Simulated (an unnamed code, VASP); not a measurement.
# Si3Mo5: VASP beside the unnamed code

```
CELL_PARAMETERS angstrom
7.26851 0.00000 0.00000
-3.63425 6.29471 0.00000
0.00000 0.00000 5.03451
ATOMIC_POSITIONS crystal
Si 0.39420 0.39420 0.75000
Si 0.60580 0.00000 0.75000
Si 0.00000 0.60580 0.75000
Si 0.60580 0.60580 0.25000
Si 0.39420 0.00000 0.25000
Si 0.00000 0.39420 0.25000
Mo 0.66667 0.33333 0.00000
Mo 0.33333 0.66667 0.00000
Mo 0.33333 0.66667 0.50000
Mo 0.66667 0.33333 0.50000
Mo 0.75931 0.75931 0.75000
Mo 0.24069 0.00000 0.75000
Mo 0.00000 0.24069 0.75000
Mo 0.24069 0.24069 0.25000
Mo 0.75931 0.00000 0.25000
Mo 0.00000 0.75931 0.25000
```

Alike in both runs: functional r2SCAN; k mesh 6 × 6 × 8; occupations gaussian, width 0.1 eV; no spin polarisation.

The unnamed code relaxed the structure, and its values are those at the end. VASP's run is a single point on that final structure, the one shown.

```csv
,VASP,unnamed code
version,VASP 6.6.1,unnamed code
potentials or method,"VASP PAW PBE potentials, release 64 (Si, Mo_sv)","scalar-relativistic, plane waves, PAW"
plane-wave cutoff (eV),520,500
valence electrons in the cell,164,164
```

VASP gave:

- gap on the k mesh at the Fermi level (eV): none
- pressure (GPa): 0.7

Q: Estimate the unnamed code's values.

A: gap on the k mesh at the Fermi level (eV): none; pressure (GPa): 0.0.

VASP's potentials were made for PBE, not for r2SCAN. A gap of «none» marks a metal or a gap that the smearing closes.

Run times:

- unnamed code: 5.5 min of wall time on 1 thread of an Intel Xeon Platinum 8488C (Sapphire Rapids), started by `dft run input.yaml --threads 1 --pin off --max-ram 3072MiB --backend cpu --events-out ev --progress --plain --runs-dir out`.

Each time is that of a single run on a shared host, so it is rough. The unnamed code's time covers its whole relaxation, of 5 steps. The unnamed code was a development build. These times show the scale of the cost.
